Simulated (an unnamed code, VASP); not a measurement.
## Ti2B3: VASP beside the unnamed code

The input INCAR:

```
ALGO     = Normal         # electronic algorithm
EDIFF    = 1E-6           # SCF threshold, eV
ENCUT    = 520            # plane-wave cutoff, eV
GGA      = PE             # functional
ISIF     = 2              # what is computed and relaxed
ISMEAR   = 0              # smearing method
ISPIN    = 2              # spin polarisation
LASPH    = True           # aspherical terms in the spheres
LCHARG   = False          # write CHGCAR
LMAXMIX  = 4              # l up to which the mixer works
LORBIT   = 11             # projections on sites
LREAL    = False          # projectors in reciprocal space
LWAVE    = False          # write WAVECAR
MAGMOM   = 1 1 0 0 0      # initial moments
NBANDS   = 28             # bands
NELM     = 150            # most SCF steps
PREC     = Accurate       # precision mode
SIGMA    = 0.1            # smearing width, eV
```

The input KPOINTS:

```
k-points
0
Gamma
  4 4 4
```

POSCAR

```
Ti2B3
1.0
    4.2160316005      0.0000000000      0.0000000000
    0.0000000000      4.2160316005      0.0000000000
    0.0000000000      0.0000000000      4.6424444665
Ti B
2 3
Direct
    0.0000000000      0.5000000000      0.5000000000
    0.5000000000      0.0000000000      0.5000000000
    0.5000000000      0.5000000000      0.0000000000
    0.5000000000      0.5000000000      0.3319149383
    0.5000000000      0.5000000000      0.6680850617
```

Input for the unnamed code:

```yaml
crystal:
  lattice:
    - [4.2160316005, 0.0, 0.0]
    - [0.0, 4.2160316005, 0.0]
    - [0.0, 0.0, 4.6424444665]
  atoms:
    - { symbol: Ti, position: [0.0, 0.5, 0.5], spin: 1.0 }
    - { symbol: Ti, position: [0.5, 0.0, 0.5], spin: 1.0 }
    - { symbol: B, position: [0.5, 0.5, 0.0] }
    - { symbol: B, position: [0.5, 0.5, 0.3319149383] }
    - { symbol: B, position: [0.5, 0.5, 0.6680850617] }
basis:
  ecutwfc: 420
kpoints:
  mp_grid: { grid: [4, 4, 4] }
hamiltonian:
  xc: pbe
scf:
  occupations: { method: gaussian, width: 0.1 }
  lower_state_search: "off"
output:
  forces: true
  stress: true
  eigenvalues: true
  populations: true
magnetization:
  spin_polarized: true
```

Alike in both runs: task single point; functional PBE; k mesh 4 × 4 × 4; occupations gaussian, width 0.1 eV; collinear spin.

|  | VASP | unnamed code |
| --- | --- | --- |
| version | VASP 6.6.1 | unnamed code |
| potentials or method | VASP PAW PBE potentials, release 64 (Ti_sv, B) | scalar-relativistic, plane waves, PAW |
| plane-wave cutoff (eV) | 520 | 420 |
| valence electrons in the cell | 33 | 33 |

|  | VASP | unnamed code | unnamed code less VASP |
| --- | --- | --- | --- |
| gap on the k mesh at the Fermi level (eV) | none | none | - |
| pressure (GPa) | 0.3 | 0.3 | -0.03 |
| traceless stress, the component that is largest in VASP (GPa) | 0.40 | 0.44 | +0.036 |
| rms of the force components (eV/Å) | 0.064 | 0.056 | -0.0083 |
| net moment per atom (μB) | 0.00 | 0.00 | 0.000 |

Atom by atom the forces differ by 0.008 eV/Å (rms over components). A gap of «none» marks a metal or a gap that the smearing closes. The unnamed code's warnings: seeded moment not kept.

The k mesh is coarse, so the values compare programs but aren't converged.

Run times:

- unnamed code: 17 s of wall time on 1 thread of an Intel Xeon at 2.5 GHz (Skylake/Cascade Lake), started by `dft run input.yaml --threads 1 --pin off --max-ram 2560MiB --backend cpu --events-out ev --progress --plain --runs-dir out`.

Each run was timed once on a host shared with other jobs, which can slow it. A time includes anything else that the run computed. The unnamed code was a development build. These times show the scale of the cost.
